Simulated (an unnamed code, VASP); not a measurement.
One calculation of B, two programs

```
B
1.0
     2.79700    1.61485    4.02520
    -2.79700    1.61485    4.02520
     0.00000   -3.22970    4.02520
B
15
Direct
  0.50000 0.50000 0.50000
  0.80390 0.31610 0.80390
  0.80390 0.80390 0.31610
  0.31610 0.80390 0.80390
  0.19610 0.68390 0.19610
  0.68390 0.19610 0.19610
  0.19610 0.19610 0.68390
  0.00600 0.32950 0.00600
  0.00600 0.00600 0.32950
  0.32950 0.00600 0.00600
  0.99400 0.67050 0.99400
  0.67050 0.99400 0.99400
  0.99400 0.99400 0.67050
  0.61920 0.61920 0.61920
  0.38080 0.38080 0.38080
```

Alike in both runs: task relaxation of cell and atoms; functional PBE; k mesh 6 × 6 × 6; occupations gaussian, width 0.1 eV; no spin polarisation.

|  | VASP | unnamed code |
| --- | --- | --- |
| version | VASP 6.6.1 | unnamed code |
| potentials or method | VASP PAW PBE potentials, release 64 (B) | scalar-relativistic, plane waves, PAW |
| plane-wave cutoff (eV) | 500 | 420 |
| valence electrons in the cell | 45 | 45 |

VASP gave:

```
gap on the k mesh at the Fermi level, each at its own relaxed structure (eV)  : none
relaxed volume (Å³/atom)                                                      : 7.80
relaxed length of the cell vector where the two differ most in proportion (Å) : 5.226
```

Question: Which values does the unnamed code return?

Answer: gap on the k mesh at the Fermi level, each at its own relaxed structure (eV): none; relaxed volume (Å³/atom): 7.80; relaxed length of the cell vector where the two differ most in proportion (Å): 5.224.

A gap of «none» marks a metal or a gap that the smearing closes.
